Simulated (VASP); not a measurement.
Wanted: the native input for a VASP 6.6.1 run.

* Task: relaxation of cell and atoms
* Functional: PBE
* Potentials or basis: VASP PAW PBE potentials, release 64 (Ca_sv, F)
* Cutoff: 600 eV
* k mesh: 18 × 18 × 16
* Occupations: gaussian, width 0.1 eV
* Spin: no spin polarisation
* Dipole correction: no
* Further INCAR settings: ALGO = Normal; EDIFF = 1e-07; IBRION = 2; EDIFFG = -0.01; NSW = 100; ISIF = 3

The structure of CaF lies in POSCAR:

```
CaF
1.0
    1.6502480983     -4.0568428821      0.0000000000
    1.6502480983      4.0568428821      0.0000000000
    0.0000000000      0.0000000000      3.4577584592
Ca F
1 1
Direct
    0.0000000000      0.0000000000      0.5000000000
    0.5000000000      0.5000000000      0.0000000000
```

The cell was generated, and may not be a known phase.

These files were run (other wordings do the same):

INCAR

```
SYSTEM = CaF
PREC = Accurate ; ENCUT = 600
EDIFF = 1E-7 ; ISMEAR = 0
SIGMA = 0.1 ; LREAL = .False.
LASPH = .True. ; NELM = 120
ALGO = Normal ; ISIF = 3
LWAVE = .False. ; LCHARG = .False.
GGA = PE ; IBRION = 2
NSW = 100 ; EDIFFG = -0.01
GGA_COMPAT = .False. ; NELMIN = 4
```

KPOINTS

```
regular mesh
0
Gamma
  18 18 16
  0 0 0
```

Potentials or basis: VASP PAW PBE potentials, release 64 (Ca_sv, F).

The run is started by

```bash
$ cat potpaw_PBE.64/Ca_sv/POTCAR potpaw_PBE.64/F/POTCAR > POTCAR
$ mpirun -np 1 vasp_std > vasp.out
```

It gave:

```json
{
  "Relaxed volume": "23.13 Å³/atom",
  "Relaxed cell": "a = 4.369 Å, b = 4.369 Å, c = 3.451 Å, α = 90.00°, β = 90.00°, γ = 135.40°",
  "Space group after relaxing (to 0.1 Å)": "Cmmm (No. 65)",
  "Energy gained by relaxing": "0.2 meV/atom",
  "Ionic steps": "5",
  "Pressure after relaxing": "0.0 GPa",
  "Band gap on the k mesh": "zero (an odd number of electrons rules out a gap without spin polarisation)"
}
```

Caveat: an odd number of electrons without spin polarisation forces a metal; a magnetic or distorted state may lie lower.

It took 36 min on 1 thread of Oxide Virtual Turin-like Processor, with other jobs on the host, peak memory 0.68 GiB.
